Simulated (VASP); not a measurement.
**Sn2Te3O: single point with PBE**

The system is Sn2Te3O.

```xyz
6
Lattice="-3.0809 3.0809 5.0978 3.0809 -3.0809 5.0978 3.0809 3.0809 -5.0978" Properties=species:S:1:pos:R:3 pbc="T T T"
Sn    0.0000    3.0809    2.5489
Sn    3.0809    0.0000    2.5489
Te    0.0000    0.0000    7.0814
Te    0.0000    0.0000    3.1143
Te    0.0000    0.0000    0.0000
O     0.0000    0.0000    5.0978
```

The cell was generated, and may not be a known phase.

```yaml
Program: VASP 6.6.1
Task: single point
Functional: PBE
Potentials_or_basis: VASP PAW PBE potentials, release 64 (Sn_d, Te, O)
Cutoff: 600 eV
k_mesh: 10 × 10 × 10
Occupations: gaussian, width 0.1 eV
Spin: no spin polarisation
Dipole_correction: no
Further_INCAR_settings: ALGO = Normal; EDIFF = 1e-06; NBANDS = 35
```

```json
{
 "Pressure": "-0.1 GPa",
 "Largest force": "0.017 eV/Å",
 "Band gap on the k mesh": "zero (bands 26 and 27 overlap by 1.06 eV)"
}
```

Forces on the atoms (eV/Å):
```
Sn   0.000  0.000  0.000
Sn   0.000  0.000  0.000
Te   0.000  0.000 -0.017
Te   0.000  0.000  0.017
Te   0.000  0.000  0.000
O    0.000  0.000  0.000
```

Stress tensor (GPa, compression positive):
```
-0.01  0.00  0.00
 0.00 -0.01  0.00
 0.00  0.00 -0.12
```

Levels at points of the mesh, in eV from the Fermi level:
| k point | band 24 | band 25 | band 26 | band 27 | band 28 | band 29 |
| --- | --- | --- | --- | --- | --- | --- |
| (0.00, 0.00, 0.00) | -1.93 | -0.69 | -0.69 | -0.11 | 0.27 | 1.89 |
| (0.50, 0.00, 0.00) | -1.36 | -1.02 | -0.47 | 0.16 | 1.37 | 1.67 |
| (0.50, 0.50, 0.00) | -0.66 | -0.13 | 0.04 | 0.49 | 0.60 | 0.77 |
| (0.50, 0.50, 0.50) | -1.19 | -1.02 | -0.64 | -0.64 | 1.12 | 1.77 |

Wall time 25 min on 1 thread of Intel(R) Xeon(R) Platinum 8259CL CPU @ 2.50GHz (Skylake/Cascade Lake), with other jobs on the host, peak memory 0.94 GiB.

Caveat: spin-orbit coupling is left out, which moves the levels of the heavy elements.
